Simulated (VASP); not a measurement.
A run of VASP 6.6.1:

INCAR

```
SYSTEM = Mg3O2
PREC = Accurate
ENCUT = 600
EDIFF = 1E-7
ISMEAR = 0
SIGMA = 0.2
LREAL = .False.
LASPH = .True.
NELM = 120
ALGO = Normal
ISIF = 3
LWAVE = .False.
LCHARG = .False.
GGA = PE
IBRION = 2
NSW = 36
EDIFFG = -0.08
GGA_COMPAT = .False.
NELMIN = 4
```

KPOINTS

```
regular mesh
0
Gamma
  4 4 4
  0 0 0
```

Contents of POSCAR:

```
Mg3O2
1.0
    4.1088679300      0.0000000000      0.0000000000
    0.0000000000      4.1088679300      0.0000000000
    0.0000000000      0.0000000000      4.1088679300
Mg O
3 2
Direct
    0.5000000000      0.0000000000      0.0000000000
    0.0000000000      0.5000000000      0.0000000000
    0.0000000000      0.0000000000      0.5000000000
    0.5000000000      0.5000000000      0.5000000000
    0.0000000000      0.0000000000      0.0000000000
```

Potentials or basis: VASP PAW PBE potentials, release 64 (Mg, O).

The run is started by

```bash
$ cat potpaw_PBE.64/Mg/POTCAR potpaw_PBE.64/O/POTCAR > POTCAR
$ mpirun -np 1 vasp_std > vasp.out
```

Hardware: 1 thread of Intel Xeon 8481C, on a shared host.

**Question.** Estimate the wall time of this run.

**Answer.** Run time: 29 s on 1 thread of Intel Xeon 8481C, with other jobs on the host, peak memory 0.21 GiB. Counts: scf iterations 25, k points 10, ion steps 2.
